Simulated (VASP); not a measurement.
# Ta2CN4 (C2/m) in VASP: single point with PBE

Aim: the single point of Ta2CN4 with PBE.

Everything below comes from runs of VASP 6.6.1. Logs are shortened: lines on timing, memory, paths and dates and some standing lists are left out, and cuts for length are marked.

## (1) The cell of the first run

The structure is monoclinic, space group C2/m (No. 12). Conventional cell: a = 10.828 Å, b = 3.085 Å, c = 5.354 Å, α = 90.00°, β = 119.61°, γ = 90.00°. Ta (site symmetry m) has 6 N at 2.02 to 2.22 Å and 1 C at 2.69 Å within 2.7 Å. C (site symmetry 2/m) has 6 N at 2.04 to 2.18 Å and 2 Ta at 2.69 Å within 2.7 Å. Within 2.7 Å of N (site symmetry m) lie 3 Ta at 2.02 to 2.21 Å and 1 C at 2.04 Å. Within 2.9 Å of N (site symmetry m) lie 3 Ta at 2.02 to 2.22 Å and 2 C at 2.18 Å and 5 N at 2.80 to 2.88 Å.

The cell was generated, and may not be a known phase.

## (2) Single point, PBE

INCAR

```
SYSTEM = Ta2CN4
ALGO     = Normal         ! electronic algorithm
EDIFF    = 1E-6           ! SCF threshold, eV
ENCUT    = 600            ! plane-wave cutoff, eV
GGA      = PE             ! functional
GGA_COMPAT= .False.      
ISIF     = 2              ! what is computed and relaxed
ISMEAR   = 0              ! smearing method
LASPH    = .True.         ! aspherical terms in the spheres
LCHARG   = .False.        ! write CHGCAR
LREAL    = .False.        ! projectors in reciprocal space
LWAVE    = .False.        ! write WAVECAR
NBANDS   = 32             ! bands
NELM     = 120            ! most SCF steps
PREC     = Accurate       ! precision mode
SIGMA    = 0.15           ! smearing width, eV
```

KPOINTS

```
k-points
0
Gamma
  4 4 3
  0 0 0
```

POSCAR

```
Ta2CN4
1.0
    5.4061329051     -1.5422970105     -0.3226406705
    5.4061329051      1.5422970105     -0.3226406705
   -2.3662666835      0.0000000000      4.8024855396
Ta C N
2 1 4
Direct
    0.2137411212      0.2137411212      0.2123907941
    0.7862588788      0.7862588788      0.7876092059
    0.5000000000      0.5000000000      0.5000000000
    0.3718478100      0.3718478100      0.0651065073
    0.6281521900      0.6281521900      0.9348934927
    0.8599189438      0.8599189438      0.5077494864
    0.1400810562      0.1400810562      0.4922505136
```

Potentials or basis: VASP PAW PBE potentials, release 64 (Ta_pv, C, N).

Run with:

```sh
> cat potpaw_PBE.64/Ta_pv/POTCAR potpaw_PBE.64/C/POTCAR potpaw_PBE.64/N/POTCAR > POTCAR
> mpirun -np 1 vasp_std > vasp.out
```

OUTCAR:

```text
SYSTEM = Ta2CN4
   EDIFF = 1E-6
   ENCUT = 600
   GGA = PE
   ISIF = 2
   ISMEAR = 0
   LASPH = .True.
   LREAL = .False.
   NELM = 120
   PREC = Accurate

 ion  position               nearest neighbor table
   1  0.214  0.214  0.212-   7 2.02   5 2.02   5 2.02   4 2.21   6 2.22   6 2.22   3 2.69   2 3.15
                             2 3.15   2 3.18   2 3.18
   2  0.786  0.786  0.788-   6 2.02   4 2.02   4 2.02   5 2.21   7 2.22   7 2.22   3 2.69   1 3.15
                             1 3.15   1 3.18   1 3.18
   3  0.500  0.500  0.500-   1 2.69   2 2.69
   4  0.372  0.372  0.065-   2 2.02   2 2.02   1 2.21
   5  0.628  0.628  0.935-   1 2.02   1 2.02   2 2.21
   6  0.860  0.860  0.508-   2 2.02   1 2.22   1 2.22
   7  0.140  0.140  0.492-   1 2.02   2 2.22   2 2.22

  Warning from LATTYP: Got some problem with cell dimensions!
  Tried to take original basis but could not verify dimensions!
  LATTYP: Found a base centered monoclinic cell.
 ALAT       =    10.8277045945
 B/A-ratio  =     0.2848797724
 C/A-ratio  =     0.4944530612
 COS(beta)  =    -0.4940981612

  Lattice vectors:

 A1 = (  -3.0398662216,   1.5422970105,  -4.4798448691)
 A2 = (  -3.0398662216,  -1.5422970105,  -4.4798448691)
 A3 = (  -2.3662666835,   0.0000000000,   4.8024855396)

Analysis of symmetry for initial positions (statically):
=====================================================================
 Subroutine PRICEL returns:
 Original cell was already a primitive cell.

 Routine SETGRP: Setting up the symmetry group for a
 base centered monoclinic supercell.

 Subroutine GETGRP returns: Found  4 space group operations
 (whereof  4 operations were pure point group operations)
 out of a pool of  4 trial point group operations.

The static configuration has the point symmetry C_2h.

Analysis of symmetry for dynamics (positions and initial velocities):
=====================================================================
 Subroutine PRICEL returns:
 Original cell was already a primitive cell.

 Routine SETGRP: Setting up the symmetry group for a
 base centered monoclinic supercell.

 Subroutine GETGRP returns: Found  4 space group operations
 (whereof  4 operations were pure point group operations)
 out of a pool of  4 trial point group operations.

The dynamic configuration has the point symmetry C_2h.

 Subroutine INISYM returns: Found  4 space group operations
 (whereof  4 operations are pure point group operations),
 and found     1 'primitive' translations

----------------------------------------------------------------------------------------

                                     Primitive cell

  volume of cell :      77.7300

  direct lattice vectors                    reciprocal lattice vectors
     5.406132905 -1.542297011 -0.322640671     0.095289600 -0.324191771  0.046950814
     5.406132905  1.542297011 -0.322640671     0.095289600  0.324191771  0.046950814
    -2.366266684  0.000000000  4.802485540     0.012803495  0.000000000  0.214534011

  length of vectors
     5.631078943  5.631078943  5.353791682     0.341152153  0.341152153  0.214915731

  position of ions in fractional coordinates (direct lattice)
     0.213741121  0.213741121  0.212390794
     0.786258879  0.786258879  0.787609206
     0.500000000  0.500000000  0.500000000
     0.371847810  0.371847810  0.065106507
     0.628152190  0.628152190  0.934893493
     0.859918944  0.859918944  0.507749486
     0.140081056  0.140081056  0.492250514

  ion indices of the primitive-cell ions
   primitive index   ion index
                 1           1
                 2           2
                 3           3
                 4           4
                 5           5
                 6           6
                 7           7

----------------------------------------------------------------------------------------

 KPOINTS: k-points

Automatic generation of k-mesh.
 Grid dimensions read from file:
 generate k-points for:    4    4    3

 Generating k-lattice:

  Cartesian coordinates                     Fractional coordinates (reciprocal lattice)
     0.023822400 -0.081047943  0.011737704     0.250000000 -0.000000000  0.000000000
     0.023822400  0.081047943  0.011737704    -0.000000000  0.250000000  0.000000000
     0.004267832  0.000000000  0.071511337     0.000000000  0.000000000  0.333333333

  Length of vectors
     0.085288038  0.085288038  0.071638577

  Shift w.r.t. Gamma in fractional coordinates (k-lattice)
     0.000000000  0.000000000  0.000000000

 Subroutine IBZKPT returns following result:
 ===========================================

 Found     17 irreducible k-points:

 Following reciprocal coordinates:
            Coordinates               Weight
  0.000000  0.000000  0.000000      1.000000
  0.250000 -0.000000  0.000000      4.000000
  0.500000 -0.000000  0.000000      2.000000
  0.250000  0.250000  0.000000      2.000000
  0.500000  0.250000 -0.000000      4.000000
 -0.250000  0.250000  0.000000      2.000000
[... 9 lines left out ...]
 -0.250000  0.500000  0.333333      4.000000
 -0.250000 -0.250000  0.333333      2.000000
   k-points           NKPTS =     17   k-points in BZ     NKDIM =     17   number of bands    NBANDS=     32
   number of dos      NEDOS =    301   number of ions     NIONS =      7
   total plane-waves  NPLWV = 110592
   dimension x,y,z NGX =    48 NGY =   48 NGZ =   48
   dimension x,y,z NGXF=    96 NGYF=   96 NGZF=   96
   ions per type =               2   1   4
   NGX,Y,Z   is equivalent  to a cutoff of  14.17, 14.17, 14.90 a.u.
   NGXF,Y,Z  is equivalent  to a cutoff of  28.34, 28.34, 29.81 a.u.
 SYSTEM =  Ta2CN4
   PREC   = accura    normal or accurate (medium, high low for compatibility)
   ISTART =      0    job   : 0-new  1-cont  2-samecut
   ICHARG =      2    charge: 1-file 2-atom 10-const
   ISPIN  =      1    spin polarized calculation?
   LNONCOLLINEAR =      F non collinear calculations
   LSORBIT =      F    spin-orbit coupling
   LASPH  =      T    aspherical Exc in radial PAW
   ENCUT  =  600.0 eV  44.10 Ry    6.64 a.u.  11.25 11.25 10.69*2*pi/ulx,y,z
   NELM   =    120;   NELMIN=  2; NELMDL= -5     # of ELM steps
   EDIFF  = 0.1E-05   stopping-criterion for ELM
   LREAL  =      F    real-space projection
[... 7 lines left out ...]
   TEBEG  =    0.0;   TEEND  =   0.0 temperature during run
   PSTRESS=    0.0 pullay stress
   NELECT =      46.0000    total number of electrons
   NUPDOWN=      -1.0000    fix difference up-down
   EMIN   =  10.00;   EMAX   =-10.00  energy-range for DOS
   EFERMI =   0.00;   METHOD = LEGACY
   ISMEAR =     0;   SIGMA  =   0.15  broadening in eV -4-tet -1-fermi 0-gaus
   EFERMI_NEDOS =   21; number of points for ismear=-14 and -15
   IALGO  =     38    algorithm
   IMIX   =      4    mixing-type and parameters
     AMIX     =   0.40;   BMIX     =  1.00
     AMIX_MAG =   1.60;   BMIX_MAG =  1.00
  volume/ion in A,a.u.               =      11.10        74.94
  Fermi-wavevector in a.u.,A,eV,Ry     =   1.374457  2.597348 25.703213  1.889133
  Thomas-Fermi vector in A             =   2.499882
   LORBIT       =      0    0 simple, 1 ext, 2 COOP (PROOUT), +10 PAW based schemes
   GGA     = PE    functional components
   LHFCALC =     F    Hartree Fock is set to
   AEXX    =    0.0000 exact exchange contribution
   IVDW    =     0    specifies the selected vdW correction
   LEPSILON=     F    determine dielectric tensor
   LRPA    =     F    only Hartree local field effects (RPA)
 non-spin polarized calculation
 Gauss-broadening in eV      SIGMA  =   0.15
  energy-cutoff  :      600.00
  volume of cell :       77.73
 maximum number of plane-waves:      2599
 NGX is ok and might be reduce to    48
   NGX = 23   NGY = 23   NGZ = 21

 number of electron      45.9999999 magnetization

 Free energy of the ion-electron system (eV)
  ---------------------------------------------------
  ext. energy  EPLUGINS =         0.00000000
  ---------------------------------------------------
  free energy    TOTEN  =       -63.37029360 eV

  energy without entropy =      -63.36513296  energy(sigma->0) =      -63.36771328

 E-fermi :   5.1476     XC(G=0): -11.7891

 val. band max:        4.8111757218   @ k =   0.5000   0.5000   0.3333
 cond. band min:       5.1955340479   @ k =  -0.2500  -0.2500   0.3333
 fundamental gap:      0.3843583260
 Fermi energy:         5.1476067968

 k-point     1 :       0.0000    0.0000    0.0000
  band No.  band energies     occupation
      1     -30.3554      2.00000
      2     -30.1177      2.00000
      3     -30.0570      2.00000
      4     -29.9236      2.00000
      5     -29.8159      2.00000
      6     -29.8081      2.00000
[... 24 lines left out ...]
     31       9.3977      0.00000
     32      10.3336      0.00000

 k-point     2 :       0.2500   -0.0000    0.0000
  band No.  band energies     occupation
      1     -30.2497      2.00000
      2     -30.1748      2.00000
      3     -30.0918      2.00000
      4     -30.0645      2.00000
      5     -30.0215      2.00000
      6     -29.8609      2.00000
[... 24 lines left out ...]
     31       9.9165      0.00000
     32      10.2811      0.00000

 k-point     3 :       0.5000   -0.0000    0.0000
  band No.  band energies     occupation
      1     -30.3715      2.00000
      2     -30.3702      2.00000
      3     -30.0452      2.00000
      4     -30.0425      2.00000
      5     -29.9999      2.00000
      6     -29.9959      2.00000
[... 24 lines left out ...]
     31       9.2055      0.00000
     32       9.8252      0.00000

 k-point     4 :       0.2500    0.2500    0.0000
  band No.  band energies     occupation
      1     -30.3561      2.00000
      2     -30.1233      2.00000
      3     -30.0523      2.00000
      4     -29.9239      2.00000
      5     -29.8155      2.00000
      6     -29.8078      2.00000
[... 409 lines left out ...]
     31       9.3011      0.00000
     32       9.8118      0.00000

 k-point    16 :      -0.2500    0.5000    0.3333
  band No.  band energies     occupation
      1     -30.2665      2.00000
      2     -30.1721      2.00000
      3     -30.1004      2.00000
      4     -30.0422      2.00000
      5     -29.9989      2.00000
      6     -29.8842      2.00000
[... 24 lines left out ...]
     31       9.7508      0.00000
     32      10.2518      0.00000

 k-point    17 :      -0.2500   -0.2500    0.3333
  band No.  band energies     occupation
      1     -30.2556      2.00000
      2     -30.1068      2.00000
      3     -30.0703      2.00000
      4     -29.9233      2.00000
      5     -29.8950      2.00000
      6     -29.8372      2.00000
[... 24 lines left out ...]
     31       9.2935      0.00000
     32      10.0047      0.00000

------------------------ aborting loop because EDIFF is reached ----------------------------------------

  FORCE on cell =-STRESS in cart. coord.  units (eV):
  Direction    XX          YY          ZZ          XY          YZ          ZX
  --------------------------------------------------------------------------------------
  -------------------------------------------------------------------------------------
  Total        0.1109552      0.1618087      0.1113217      0.0000000      0.0000000     -0.0146367
  in kB        2.2870189      3.3352151      2.2945733      0.0000000      0.0000000     -0.3016921
  external PRESSURE =       2.6389358 kB  Pullay stress =       0.0000000 kB

 VOLUME and BASIS-vectors are now :
 -----------------------------------------------------------------------------
  energy-cutoff  :      600.00
  volume of cell :       77.73
      direct lattice vectors                 reciprocal lattice vectors
     5.406132905 -1.542297011 -0.322640671     0.095289600 -0.324191771  0.046950814
     5.406132905  1.542297011 -0.322640671     0.095289600  0.324191771  0.046950814
    -2.366266684  0.000000000  4.802485540     0.012803495  0.000000000  0.214534011

 POSITION                                       TOTAL-FORCE (eV/Angst)
 -----------------------------------------------------------------------------------
      1.80845      0.00000      0.88208         0.005274      0.000000     -0.033179
      6.63755      0.00000      3.27512        -0.005274      0.000000      0.033179
      4.22300      0.00000      2.07860        -0.000000      0.000000      0.000000
      3.86646      0.00000      0.07273         0.024524      0.000000      0.039139
      4.57954      0.00000      4.08448        -0.024524      0.000000     -0.039139
      8.09620      0.00000      1.88357         0.058095      0.000000      0.006469
      0.34980      0.00000      2.27363        -0.058095      0.000000     -0.006469
 -----------------------------------------------------------------------------------
    total drift:                                0.000000     -0.000000     -0.000000

  FREE ENERGIE OF THE ION-ELECTRON SYSTEM (eV)
  ---------------------------------------------------
  free  energy   TOTEN  =       -63.3702935983 eV

  energy  without entropy=      -63.3651329572  energy(sigma->0) =      -63.36771328
```

Wall time 1.9 min (1 thread of Intel Xeon 8481C, shared host); peak memory 0.34 GiB.

Results:

- Free energy: -63.3703 eV
- Pressure: 0.3 GPa
- Largest force: 0.058 eV/Å
- Band gap on the k mesh: zero (filled and empty bands overlap)

Forces in eV/Å, atoms in the order of the input:
```
Ta   0.005  0.000 -0.033
Ta  -0.005  0.000  0.033
C    0.000  0.000  0.000
N    0.025  0.000  0.039
N   -0.025  0.000 -0.039
N    0.058  0.000  0.006
N   -0.058  0.000 -0.006
```

Levels at points of the mesh, in eV from the Fermi level:
```csv
k point,band 21,band 22,band 23,band 24,band 25,band 26
"(0.00, 0.00, 0.00)",-1.65,-1.54,-1.13,0.18,1.72,1.72
"(0.50, 0.00, 0.00)",-2.43,-1.55,-0.86,1.08,2.27,2.97
"(0.50, 0.50, 0.00)",-1.32,-1.31,0.05,0.70,1.49,1.80
```

Caveat: the k points lie up to 0.54 Å⁻¹ apart; spin-orbit coupling is left out, which moves the levels of the heavy elements.

The gap in the log of VASP goes by the Fermi energy; the results here count the filled bands.